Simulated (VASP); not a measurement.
# H6CSO in VASP: notebook, part 2 of 4

VASP 6.6.1. The steps go on from the part before.

## Step 3: Single point, PBE

Contents of INCAR:

```
PREC = Accurate
ENCUT = 520
EDIFF = 1E-6
ISMEAR = -1
SIGMA = 0.05
LREAL = Auto
LASPH = T
NELM = 80
ALGO = Normal
ISIF = 2
LWAVE = F
LCHARG = F
GGA = PE
NBANDS = 68
```

Contents of KPOINTS:

```
regular mesh
0
Gamma
  1 1 1
```

Contents of POSCAR:

```
H6CSO
1.0
    7.9791120000      0.0000000000      0.0000000000
    0.0000000000      7.9791120000      0.0000000000
    0.0000000000      0.0000000000      7.9791120000
S H C O
4 24 4 4
Direct
    0.6952026742      0.2787402909      0.6931222422
   -0.1317690490      0.3898679452      0.2700049830
    0.7020580736      1.0272195703      0.2134949353
    0.0329610613      0.7541440702      1.0324331830
    0.7163704432      0.3382331267      0.5382679175
    0.6236408262      0.1349147624      0.6490070574
   -0.0395658063      0.5249205676      0.2092588749
    0.0163426707      0.3250988331      0.3228429429
    0.7307705419      0.8769898204      0.2946067181
    0.8167951521      0.9667115839      0.0957625360
    0.1248509859      0.6919817644      0.9163676359
    0.1395017390      0.8804613847      1.0551174116
    0.4472051527      0.7279130811      0.9386257518
    0.4588981832      0.4122513884      0.8002268924
    0.6381411866      0.6118725994      0.9886062509
    0.5715172315      0.6530300615      0.7724669111
    0.1866373100      0.1024424773      0.2027167935
    0.4500751462     -0.0050757528      0.0670250023
    0.3787138218      0.2246114605      0.2005486325
    0.2267169580      0.2738023981      0.0467846547
    0.9023184535      0.6810532300      0.6258340527
    1.0928158422      0.9028448278      0.4021876119
    1.0378222539      0.8458084057      0.6925457369
    0.8521875617      0.8876802331      0.5797762959
    0.3236575699      0.2708321427      0.6533057814
   -0.0062538287      0.1565086441      0.6168355576
    0.1527989581      0.4049448109      0.6778573856
    0.1884169567      0.2432100214      0.8262698907
    0.5245571186      0.6173995302      0.9012281066
    0.2806076666      0.1699437231      0.1200008221
    0.9554947969      0.8023323899      0.5934620294
    0.1923021008      0.2765595971      0.6866804226
    0.4235684372      0.4736617308      0.9030578841
    0.3491741938      0.0449548772      0.0180095229
    1.0439632881      0.7991866764      0.4428938960
    0.1062273596      0.1712972571      0.5735349999
```

Potentials or basis: VASP PAW PBE potentials, release 64 (S, H, C, O).

Launch:

```console
$ cat potpaw_PBE.64/S/POTCAR potpaw_PBE.64/H/POTCAR potpaw_PBE.64/C/POTCAR potpaw_PBE.64/O/POTCAR > POTCAR
$ mpirun -np 1 vasp_gam > vasp.out
```

OUTCAR:

```text
PREC = Accurate
   ENCUT = 520
   EDIFF = 1E-6
   ISMEAR = -1
   LREAL = Auto
   LASPH = T
   NELM = 80
   ISIF = 2
   GGA = PE

 ion  position               nearest neighbor table
   1  0.695  0.279  0.693-   6 1.33   5 1.33
   2  0.868  0.390  0.270-   8 1.36   7 1.39
   3  0.702  0.027  0.213-   9 1.38  10 1.40
   4  0.033  0.754  0.032-  11 1.28  12 1.33
   5  0.716  0.338  0.538-   1 1.33
   6  0.624  0.135  0.649-   1 1.33
   7  0.960  0.525  0.209-   2 1.39
   8  0.016  0.325  0.323-   2 1.36
   9  0.731  0.877  0.295-   3 1.38
  10  0.817  0.967  0.096-   3 1.40
[... 16 lines left out ...]
  27  0.153  0.405  0.678-  32 1.07
  28  0.188  0.243  0.826-  32 1.15
  29  0.525  0.617  0.901-  13 1.12  16 1.13  15 1.14  33 1.40
  30  0.281  0.170  0.120-  20 1.10  19 1.10  17 1.13  34 1.40
  31  0.955  0.802  0.593-  24 1.07  23 1.08  21 1.09  35 1.39
  32  0.192  0.277  0.687-  27 1.07  25 1.08  28 1.15  36 1.41
  33  0.424  0.474  0.903-  14 1.00  29 1.40
  34  0.349  0.045  0.018-  18 0.98  30 1.40
  35  0.044  0.799  0.443-  22 0.97  31 1.39
  36  0.106  0.171  0.574-  26 0.97  32 1.41

  LATTYP: Found a simple cubic cell.
 ALAT       =     7.9791120000

  Lattice vectors:

 A1 = (   7.9791120000,   0.0000000000,   0.0000000000)
 A2 = (   0.0000000000,   7.9791120000,   0.0000000000)
 A3 = (   0.0000000000,   0.0000000000,   7.9791120000)

Analysis of symmetry for initial positions (statically):
=====================================================================
 Subroutine PRICEL returns:
 Original cell was already a primitive cell.

 Routine SETGRP: Setting up the symmetry group for a
 simple cubic supercell.

 Subroutine GETGRP returns: Found  1 space group operations
 (whereof  1 operations were pure point group operations)
 out of a pool of 48 trial point group operations.

The static configuration has the point symmetry C_1 .

Analysis of symmetry for dynamics (positions and initial velocities):
=====================================================================
 Subroutine PRICEL returns:
 Original cell was already a primitive cell.

 Routine SETGRP: Setting up the symmetry group for a
 simple cubic supercell.

 Subroutine GETGRP returns: Found  1 space group operations
 (whereof  1 operations were pure point group operations)
 out of a pool of 48 trial point group operations.

The dynamic configuration has the point symmetry C_1 .

 Subroutine INISYM returns: Found  1 space group operations
 (whereof  1 operations are pure point group operations),
 and found     1 'primitive' translations

----------------------------------------------------------------------------------------

                                     Primitive cell

  volume of cell :     508.0000

  direct lattice vectors                    reciprocal lattice vectors
     7.979112000  0.000000000  0.000000000     0.125327229  0.000000000  0.000000000
     0.000000000  7.979112000  0.000000000     0.000000000  0.125327229  0.000000000
     0.000000000  0.000000000  7.979112000     0.000000000  0.000000000  0.125327229

  length of vectors
     7.979112000  7.979112000  7.979112000     0.125327229  0.125327229  0.125327229

  position of ions in fractional coordinates (direct lattice)
     0.695202674  0.278740291  0.693122242
     0.868230951  0.389867945  0.270004983
     0.702058074  0.027219570  0.213494935
     0.032961061  0.754144070  0.032433183
     0.716370443  0.338233127  0.538267918
     0.623640826  0.134914762  0.649007057
[... 28 lines left out ...]
     0.043963288  0.799186676  0.442893896
     0.106227360  0.171297257  0.573535000

  ion indices of the primitive-cell ions
   primitive index   ion index
                 1           1
                 2           2
                 3           3
                 4           4
                 5           5
                 6           6
[... 28 lines left out ...]
                35          35
                36          36

----------------------------------------------------------------------------------------

 KPOINTS: regular mesh

Automatic generation of k-mesh.
 Grid dimensions read from file:
 generate k-points for:    1    1    1

 Generating k-lattice:

  Cartesian coordinates                     Fractional coordinates (reciprocal lattice)
     0.125327229  0.000000000  0.000000000     1.000000000  0.000000000  0.000000000
     0.000000000  0.125327229  0.000000000     0.000000000  1.000000000  0.000000000
     0.000000000  0.000000000  0.125327229     0.000000000  0.000000000  1.000000000

  Length of vectors
     0.125327229  0.125327229  0.125327229

  Shift w.r.t. Gamma in fractional coordinates (k-lattice)
     0.000000000  0.000000000  0.000000000

 Subroutine IBZKPT returns following result:
 ===========================================

 Found      1 irreducible k-points:

 Following reciprocal coordinates:
            Coordinates               Weight
  0.000000  0.000000  0.000000      1.000000
   k-points           NKPTS =      1   k-points in BZ     NKDIM =      1   number of bands    NBANDS=     68
   number of dos      NEDOS =    301   number of ions     NIONS =     36
   total plane-waves  NPLWV = 216000
   dimension x,y,z NGX =    60 NGY =   60 NGZ =   60
   dimension x,y,z NGXF=   120 NGYF=  120 NGZF=  120
   ions per type =               4  24   4   4
   NGX,Y,Z   is equivalent  to a cutoff of  12.50, 12.50, 12.50 a.u.
   NGXF,Y,Z  is equivalent  to a cutoff of  25.00, 25.00, 25.00 a.u.
 SYSTEM =  unknown system
   PREC   = accura    normal or accurate (medium, high low for compatibility)
   ISTART =      0    job   : 0-new  1-cont  2-samecut
   ICHARG =      2    charge: 1-file 2-atom 10-const
   ISPIN  =      1    spin polarized calculation?
   LNONCOLLINEAR =      F non collinear calculations
   LSORBIT =      F    spin-orbit coupling
   LASPH  =      T    aspherical Exc in radial PAW
   ENCUT  =  520.0 eV  38.22 Ry    6.18 a.u.  14.84 14.84 14.84*2*pi/ulx,y,z
   NELM   =     80;   NELMIN=  2; NELMDL= -5     # of ELM steps
   EDIFF  = 0.1E-05   stopping-criterion for ELM
   LREAL  =      T    real-space projection
   EDIFFG = 0.1E-04   stopping-criterion for IOM
   NSW    =      0    number of steps for IOM
   IBRION =     -1    ionic relax: 0-MD 1-quasi-New 2-CG
   NFREE  =      0    steps in history (QN), initial steepest desc. (CG)
   ISIF   =      2    stress and relaxation
   ISYM   =      2    0-nonsym 1-usesym 2-fastsym
   POTIM  = 0.5000    time-step for ionic-motion
   TEBEG  =    0.0;   TEEND  =   0.0 temperature during run
   PSTRESS=    0.0 pullay stress
   NELECT =      88.0000    total number of electrons
   NUPDOWN=      -1.0000    fix difference up-down
   EMIN   =  10.00;   EMAX   =-10.00  energy-range for DOS
   EFERMI =   0.00;   METHOD = LEGACY
   ISMEAR =    -1;   SIGMA  =   0.05  broadening in eV -4-tet -1-fermi 0-gaus
   EFERMI_NEDOS =   21; number of points for ismear=-14 and -15
   IALGO  =     38    algorithm
   IMIX   =      4    mixing-type and parameters
     AMIX     =   0.40;   BMIX     =  1.00
     AMIX_MAG =   1.60;   BMIX_MAG =  1.00
  volume/ion in A,a.u.               =      14.11        95.23
  Fermi-wavevector in a.u.,A,eV,Ry     =   0.912601  1.724567 11.331496  0.832841
  Thomas-Fermi vector in A             =   2.037016
   LORBIT       =      0    0 simple, 1 ext, 2 COOP (PROOUT), +10 PAW based schemes
   GGA     = PE    functional components
   LHFCALC =     F    Hartree Fock is set to
   AEXX    =    0.0000 exact exchange contribution
   IVDW    =     0    specifies the selected vdW correction
   LEPSILON=     F    determine dielectric tensor
   LRPA    =     F    only Hartree local field effects (RPA)
 non-spin polarized calculation
  energy-cutoff  :      520.00
  volume of cell :      508.00
 maximum number of plane-waves:      6807
 NGX is ok and might be reduce to    60
   NGX = 29   NGY = 29   NGZ = 29

 number of electron      87.9999997 magnetization

 Free energy of the ion-electron system (eV)
  ---------------------------------------------------
  ext. energy  EPLUGINS =         0.00000000
  ---------------------------------------------------
  free energy    TOTEN  =      -165.65782436 eV

  energy without entropy =     -165.65782436  energy(sigma->0) =     -165.65782436

 E-fermi :  -1.2429     XC(G=0):  -6.1713

 val. band max:       -2.4901229410   @ k =   0.0000   0.0000   0.0000
 cond. band min:       1.6003606452   @ k =   0.0000   0.0000   0.0000
 fundamental gap:      4.0904835862
 Fermi energy:        -1.2428925115

 k-point     1 :       0.0000    0.0000    0.0000
  band No.  band energies     occupation
      1     -22.3575      2.00000
      2     -22.2728      2.00000
      3     -22.1352      2.00000
      4     -22.1291      2.00000
      5     -15.7385      2.00000
      6     -15.5419      2.00000
[... 48 lines left out ...]
     55       4.1334      0.00000
     56       4.2036      0.00000
 [bands above 56 left out]

------------------------ aborting loop because EDIFF is reached ----------------------------------------

  FORCE on cell =-STRESS in cart. coord.  units (eV):
  Direction    XX          YY          ZZ          XY          YZ          ZX
  --------------------------------------------------------------------------------------
  -------------------------------------------------------------------------------------
  Total        2.8220566      5.1243692      3.3613907     -0.1669839      4.0095784     -0.7176692
  in kB        8.9004634     16.1617102     10.6014653     -0.5266492     12.6457796     -2.2634517
  external PRESSURE =      11.8878796 kB  Pullay stress =       0.0000000 kB

 VOLUME and BASIS-vectors are now :
 -----------------------------------------------------------------------------
  energy-cutoff  :      520.00
  volume of cell :      508.00
      direct lattice vectors                 reciprocal lattice vectors
     7.979112000  0.000000000  0.000000000     0.125327229  0.000000000  0.000000000
     0.000000000  7.979112000  0.000000000     0.000000000  0.125327229  0.000000000
     0.000000000  0.000000000  7.979112000     0.000000000  0.000000000  0.125327229

 POSITION                                       TOTAL-FORCE (eV/Angst)
 -----------------------------------------------------------------------------------
      5.54710      2.22410      5.53050         0.278780      0.121023      0.847828
      6.92771      3.11080      2.15440         0.977192      0.772113     -0.467691
      5.60180      0.21719      1.70350         0.856043     -1.485398     -0.166890
      0.26300      6.01740      0.25879        -1.524003      0.366641      1.417804
      5.71600      2.69880      4.29490         0.059581      0.025494     -0.661219
      4.97610      1.07650      5.17850        -0.230034     -0.348993     -0.327569
[... 28 lines left out ...]
      0.35079      6.37680      3.53390         0.546059     -1.611279     -1.690743
      0.84760      1.36680      4.57630         0.080676     -0.366549     -0.022528
 -----------------------------------------------------------------------------------
    total drift:                               -0.003722     -0.000392      0.000824

  FREE ENERGIE OF THE ION-ELECTRON SYSTEM (eV)
  ---------------------------------------------------
  free  energy   TOTEN  =      -165.6578243602 eV

  energy  without entropy=     -165.6578243602  energy(sigma->0) =     -165.65782436
```

Run time: 78 s. Hardware: 1 thread of Intel Xeon Platinum 8259CL at 2.50GHz (Skylake/Cascade Lake), shared host; peak memory 0.46 GiB.

Results:

```yaml
Free_energy: -165.6578 eV
Pressure: 1.2 GPa
Largest_force: 2.399 eV/Å
Band_gap_on_the_k_mesh: 4.09 eV
```

Forces on the atoms (eV/Å):
```
S    0.279  0.121  0.848
S    0.977  0.772 -0.468
S    0.856 -1.485 -0.167
S   -1.524  0.367  1.418
H    0.060  0.025 -0.661
H   -0.230 -0.349 -0.328
H   -0.595 -0.264  0.354
H   -0.336 -0.236  0.158
H   -0.375  0.566 -0.140
H   -0.609  0.574  0.354
H    1.126 -0.833 -1.509
H    0.550  0.453  0.037
H    0.279 -0.381  0.106
H   -0.215 -0.029  0.887
H   -0.882 -0.150 -0.638
H   -0.147 -0.426  0.597
H    0.152  1.080 -0.244
H    0.067  0.320  0.266
H   -0.173  0.122  0.098
H   -0.106 -0.340  0.099
H    0.224 -0.513 -0.257
H   -0.262  0.376  0.829
H    0.043  0.082  0.646
H   -0.951  0.698  0.338
H    0.495 -0.051 -0.280
H   -0.570  0.042  0.086
H   -0.343  0.916 -0.192
H   -0.314 -0.150 -1.446
C    0.939  1.779  0.181
C   -0.181 -0.432  1.620
C    0.423  0.929  0.089
C    0.429 -0.388  1.418
O    0.076 -0.496 -0.887
O    0.213 -0.722 -1.501
O    0.546 -1.611 -1.691
O    0.081 -0.367 -0.023
```

Stress tensor (GPa, compression positive):
```
 0.89 -0.05 -0.23
-0.05  1.62  1.26
-0.23  1.26  1.06
```

Caveat: the k points lie up to 0.79 Å⁻¹ apart.

(Continued in part 3 of 4.)
